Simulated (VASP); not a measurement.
## Hf2Si: relaxation of cell and atoms with PBE

Hf2Si:

```
Hf Si
1.0
     0.00000    3.96736    3.96736
     3.96736    0.00000    3.96736
     3.96736    3.96736    0.00000
Hf Si
4 2
Direct
  0.62500 0.62500 0.62500
  0.12500 0.62500 0.62500
  0.62500 0.62500 0.12500
  0.62500 0.12500 0.62500
  0.00000 0.00000 0.00000
  0.25000 0.25000 0.25000
```

```
Program                : VASP 6.6.1
Task                   : relaxation of cell and atoms
Functional             : PBE
Potentials or basis    : VASP PAW PBE potentials, release 64 (Hf_pv, Si)
Cutoff                 : 600 eV
k mesh                 : 8 × 8 × 8
Occupations            : gaussian, width 0.1 eV
Spin                   : no spin polarisation
Dipole correction      : no
Further INCAR settings : ALGO = Normal; EDIFF = 1e-07; IBRION = 2; EDIFFG = -0.01; NSW = 100; ISIF = 3
```

- Relaxed volume: 20.86 Å³/atom
- Relaxed cell: a = 5.615 Å, b = 5.615 Å, c = 5.615 Å, α = 60.00°, β = 60.00°, γ = 60.00°
- Space group after relaxing (to 0.05 Å): Fd-3m (No. 227)
- Energy gained by relaxing: 0.0 meV/atom
- Ionic steps: 2
- Pressure after relaxing: -0.1 GPa
- Band gap on the k mesh: zero (band 24 reaches 5.78 eV, above the bottom of band 25 at 4.82 eV)

Final structure:
```
Hf Si
1.0
     0.00000    3.97021    3.97021
     3.97021    0.00000    3.97021
     3.97021    3.97021    0.00000
Hf Si
4 2
Direct
  0.62500 0.62500 0.62500
  0.12500 0.62500 0.62500
  0.62500 0.62500 0.12500
  0.62500 0.12500 0.62500
  0.00000 0.00000 0.00000
  0.25000 0.25000 0.25000
```

Levels at points of the mesh, in eV from the Fermi level:
| k point | band 22 | band 23 | band 24 | band 25 | band 26 | band 27 |
| --- | --- | --- | --- | --- | --- | --- |
| (0.00, 0.00, 0.00) | -0.61 | -0.61 | -0.61 | -0.61 | -0.61 | 1.70 |
| (0.50, 0.00, 0.00) | -1.07 | -0.25 | -0.07 | 0.69 | 0.69 | 1.02 |
| (0.50, 0.50, 0.00) | -1.33 | -0.02 | -0.02 | 1.03 | 1.03 | 1.22 |

Wall time 3.9 min on 1 thread of Intel(R) Xeon(R) Platinum 8488C (Sapphire Rapids), with other jobs on the host, peak memory 0.39 GiB.

Caveat: spin-orbit coupling is left out, which moves the levels of the heavy elements.
